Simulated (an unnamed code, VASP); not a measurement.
# Two plane-wave programs on FeSb2Se4

Contents of POSCAR:

```
FeSb2Se4
1.0
    0.0000000000      5.8349327100      0.0000000000
    5.8349327100      0.0000000000      0.0000000000
    2.9174663600      2.9174663600     -5.5306442600
Se Fe Sb
4 1 2
Direct
    0.3820000000      0.3610000000      0.7660000000
    0.6390000000      0.1480000000      0.2340000000
    0.8520000000      0.8730000000      0.7660000000
    0.1270000000      0.6180000000      0.2340000000
    0.2500000000      0.7500000000      0.5000000000
    0.7500000000      0.2500000000      0.5000000000
    0.0000000000      0.0000000000      0.0000000000
```

The input INCAR.step1:

```
SYSTEM = FeSb2Se4
ALGO     = Normal         ! electronic algorithm
EDIFF    = 1E-4           ! SCF threshold, eV
ENCUT    = 520            ! plane-wave cutoff, eV
GGA      = PE             ! functional
ISMEAR   = -1             ! smearing method
LASPH    = .True.         ! aspherical terms in the spheres
LCHARG   = .False.        ! write CHGCAR
LREAL    = .False.        ! projectors in reciprocal space
LWAVE    = .True.         ! write WAVECAR
NBANDS   = 30             ! bands
NELM     = 100            ! most SCF steps
PREC     = Accurate       ! precision mode
SIGMA    = 0.1            ! smearing width, eV
```

INCAR.step2

```
SYSTEM = FeSb2Se4
ALGO     = Normal         ! electronic algorithm
EDIFF    = 1E-7           ! SCF threshold, eV
ENCUT    = 520            ! plane-wave cutoff, eV
ISIF     = 2              ! what is computed and relaxed
ISMEAR   = -1             ! smearing method
ISTART   = 1            
LASPH    = .True.         ! aspherical terms in the spheres
LCHARG   = .False.        ! write CHGCAR
LMIXTAU  = .True.       
LREAL    = .False.        ! projectors in reciprocal space
LWAVE    = .False.        ! write WAVECAR
METAGGA  = R2SCAN         ! meta-GGA
NBANDS   = 30             ! bands
NELM     = 100            ! most SCF steps
PREC     = Accurate       ! precision mode
SIGMA    = 0.1            ! smearing width, eV
```

File KPOINTS:

```
k-points
0
Gamma
  4 4 4
  0 0 0
```

Input for the unnamed code:

```yaml
crystal:
  lattice:
    - [0.0, 5.83493271, 0.0]
    - [5.83493271, 0.0, 0.0]
    - [2.91746636, 2.91746636, -5.53064426]
  atoms:
    - { symbol: Se, position: [0.382, 0.361, 0.766] }
    - { symbol: Se, position: [0.639, 0.148, 0.234] }
    - { symbol: Se, position: [0.852, 0.873, 0.766] }
    - { symbol: Se, position: [0.127, 0.618, 0.234] }
    - { symbol: Fe, position: [0.25, 0.75, 0.5] }
    - { symbol: Sb, position: [0.75, 0.25, 0.5] }
    - { symbol: Sb, position: [0.0, 0.0, 0.0] }
  symmetry: { tolerance: 0.0003 }
kpoints:
  mp_grid: { grid: [4, 4, 4], shift: [0, 0, 0] }
magnetization:
  spin_polarized: false
scf:
  occupations: { method: fermi_dirac }
hamiltonian:
  pseudopotentials: { kind: paw }
  xc: r2scan
basis:
  ecutwfc: 500
output:
  forces: true
  stress: true
  eigenvalues: true
```

Alike in both runs: task single point; functional r2SCAN; k mesh 4 × 4 × 4; no spin polarisation.

|  | VASP | unnamed code |
| --- | --- | --- |
| version | VASP 6.6.1 | unnamed code |
| potentials or method | VASP PAW PBE potentials, release 64 (Se, Fe, Sb), cutoff 520 eV | PAW plane waves |
| occupations | fermi-dirac, width 0.1 eV | fermi-dirac |
| valence electrons in the cell | 42 | 110 |

```csv
,VASP,unnamed code,unnamed code less VASP
gap on the k mesh at the Fermi level (eV),none,none,-
pressure (GPa),10.2,10.0,-0.24
"traceless stress, the component that is largest in VASP (GPa)",0.78,0.78,+0.003
rms of the force components (eV/Å),1.610,1.594,-0.0169
```

VASP's potentials were made for PBE, not for r2SCAN. Atom by atom the forces differ by 0.019 eV/Å (rms over components). A gap of «none» marks a metal or a gap that the smearing closes. VASP's potentials hold 42 valence electrons a cell and the unnamed code's 110, so a difference there can come from the potentials and not from the codes.

Spin-orbit coupling is off throughout.

How long it took:

- unnamed code: 50 s of wall time on 1 thread of an Arm Neoverse V2, started by `dft run input.yaml --threads 1 --pin off --max-ram 2560MiB --backend cpu --events-out ev --progress --plain --runs-dir out`.

Each time is that of a single run on a shared host, so it is rough. A time includes anything else that the run computed. The unnamed code was a development build. These times show the scale of the cost.
